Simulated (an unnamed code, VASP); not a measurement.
**Two plane-wave programs on Sc**

Contents of INCAR:

```
PREC = Accurate
ENCUT = 500
EDIFF = 1E-7
ISMEAR = 0
SIGMA = 0.1
LREAL = False
LASPH = True
NELM = 120
ALGO = Normal
ISIF = 3
LWAVE = False
LCHARG = False
GGA = PE
IBRION = 2
NSW = 90
EDIFFG = -0.02
GGA_COMPAT = False
NELMIN = 4
```

File KPOINTS:

```
Automatic mesh
0
Gamma
  8 8 12
```

The input POSCAR:

```
Sc
1.0
    4.4040490344     -2.5002670000      0.0000000000
    4.4040490344      2.5002670000      0.0000000000
   -0.0034756338      0.0000000000      3.2007192820
Sc
3
Direct
    0.3332340000      0.3332340000      0.9951080000
    0.0000000000      0.0000000000      0.5000000000
    0.6667660000      0.6667660000      0.0048920000
```

Input for the unnamed code:

```yaml
crystal:
  lattice:
    - [4.4040490344, -2.500267, 0.0]
    - [4.4040490344, 2.500267, 0.0]
    - [-0.0034756338, 0.0, 3.200719282]
  atoms:
    - { symbol: Sc, position: [0.333234, 0.333234, 0.995108] }
    - { symbol: Sc, position: [0.0, 0.0, 0.5] }
    - { symbol: Sc, position: [0.666766, 0.666766, 0.004892] }
basis:
  ecutwfc: 420
kpoints:
  mp_grid: { grid: [8, 8, 12] }
hamiltonian:
  xc: pbe
scf:
  occupations: { method: gaussian, width: 0.1 }
output:
  forces: true
  stress: true
  eigenvalues: true
relax:
  adjacent_minimum: "off"
  f_tol: 0.02
  max_steps: 70
  cell: { stress_tol: 0.1 }
```

Alike in both runs: task relaxation of cell and atoms; functional PBE; k mesh 8 × 8 × 12; occupations gaussian, width 0.1 eV; no spin polarisation.

|  | VASP | unnamed code |
| --- | --- | --- |
| version | VASP 6.6.1 | unnamed code |
| potentials or method | VASP PAW PBE potentials, release 64 (Sc_sv) | scalar-relativistic, plane waves, PAW |
| plane-wave cutoff (eV) | 500 | 420 |
| valence electrons in the cell | 33 | 33 |

|  | VASP | unnamed code | unnamed code less VASP |
| --- | --- | --- | --- |
| gap on the k mesh at the Fermi level, each at its own relaxed structure (eV) | none | none | - |
| relaxed volume (Å³/atom) | 24.48 | 24.46 | -0.016 |
| relaxed length of the cell vector where the two differ most in proportion (Å) | 5.119 | 5.124 | +0.0053 |

A gap of «none» marks a metal or a gap that the smearing closes.

How long it took:

- unnamed code: 50 s of wall time on 2 threads of an Arm Neoverse V1, started by `dft run input.yaml --threads 2 --pin off --max-ram 5120MiB --backend cpu --events-out ev --progress --plain --runs-dir out`.

Each run was timed once on a host shared with other jobs, which can slow it. The unnamed code's time covers its whole relaxation, of 5 steps. The unnamed code was a development build.
